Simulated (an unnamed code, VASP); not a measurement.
Given: the input of a run of the unnamed code on SiNi.

File input.yaml:

```yaml
crystal:
  lattice:
    - [2.9622597754, 0.0, 0.0]
    - [0.0, 3.3020501833, 0.0]
    - [0.0, 0.0, 4.7084241314]
  atoms:
    - { symbol: Ni, position: [0.5, 0.5, 0.34249559], spin: 1.0 }
    - { symbol: Ni, position: [0.0, 0.0, 0.65750441], spin: 1.0 }
    - { symbol: Si, position: [0.5, 0.5, 0.84314316] }
    - { symbol: Si, position: [0.0, 0.0, 0.15685684] }
hamiltonian:
  xc: rpbe
  pseudopotentials: { kind: paw }
magnetization:
  spin_polarized: true
kpoints:
  mp_grid: { grid: [9, 8, 6] }
scf:
  occupations: { method: fermi_dirac, width: 0.05 }
output:
  forces: true
  stress: true
  eigenvalues: true
```

Potentials or basis: unnamed-code PAW.

Run with:

```sh
$ dft run input.yaml --threads 2 --pin off --max-ram 5632MiB --backend cpu --events-out ev --progress --plain --runs-dir out
```

Task: Set up the same calculation for VASP 6.6.1. Potentials there: VASP PAW PBE potentials, release 64 (Ni_sv_GW, Si).

Result: As run (the cutoff follows the program's own potentials):

File INCAR:

```
SYSTEM = SiNi
PREC = Accurate
ENCUT = 690
EDIFF = 1E-6
ISMEAR = -1
SIGMA = 0.05
LREAL = .False.
LASPH = .True.
NELM = 200
ALGO = Normal
ISIF = 2
LWAVE = .False.
LCHARG = .False.
ISPIN = 2
MAGMOM = 1 1 0 0
LORBIT = 11
LMAXMIX = 4
GGA = RP
NBANDS = 34
GGA_COMPAT = .False.
```

Contents of KPOINTS:

```
Automatic mesh
0
Gamma
  9 8 6
  0 0 0
```

File POSCAR:

```
SiNi
1.0
    2.9622597754      0.0000000000      0.0000000000
    0.0000000000      3.3020501833      0.0000000000
    0.0000000000      0.0000000000      4.7084241314
Ni Si
2 2
Direct
    0.5000000000      0.5000000000      0.3424955900
    0.0000000000      0.0000000000      0.6575044100
    0.5000000000      0.5000000000      0.8431431600
    0.0000000000      0.0000000000      0.1568568400
```

Potentials or basis: VASP PAW PBE potentials, release 64 (Ni_sv_GW, Si).

Command:

```sh
$ cat potpaw_PBE.64/Ni_sv_GW/POTCAR potpaw_PBE.64/Si/POTCAR > POTCAR
$ mpirun -np 1 vasp_std > vasp.out
```

Both were run:

|  | VASP | unnamed code | unnamed code less VASP |
| --- | --- | --- | --- |
| gap on the k mesh at the Fermi level (eV) | none | none | - |
| pressure (GPa) | 5.3 | 6.4 | +1.15 |
| traceless stress, the component that is largest in VASP (GPa) | 0.36 | 0.36 | -0.003 |
| rms of the force components (eV/Å) | 0.037 | 0.032 | -0.0059 |
| net moment per atom (μB) | 0.00 | 0.00 | 0.000 |

VASP's potentials were made for PBE, not for RPBE. Atom by atom the forces differ by 0.007 eV/Å (rms over components). A gap of «none» marks a metal or a gap that the smearing closes. With one functional, cell and mesh, what is left measures potentials, basis and numerics.

Cost of the runs:

- unnamed code: 10 s of wall time on 2 threads of an Arm Neoverse V2, started by `dft run input.yaml --threads 2 --pin off --max-ram 5632MiB --backend cpu --events-out ev --progress --plain --runs-dir out`.

Each time is that of a single run on a host shared with other jobs, which can slow it. A run may also have computed things that aren't shown. The unnamed code was a development build.
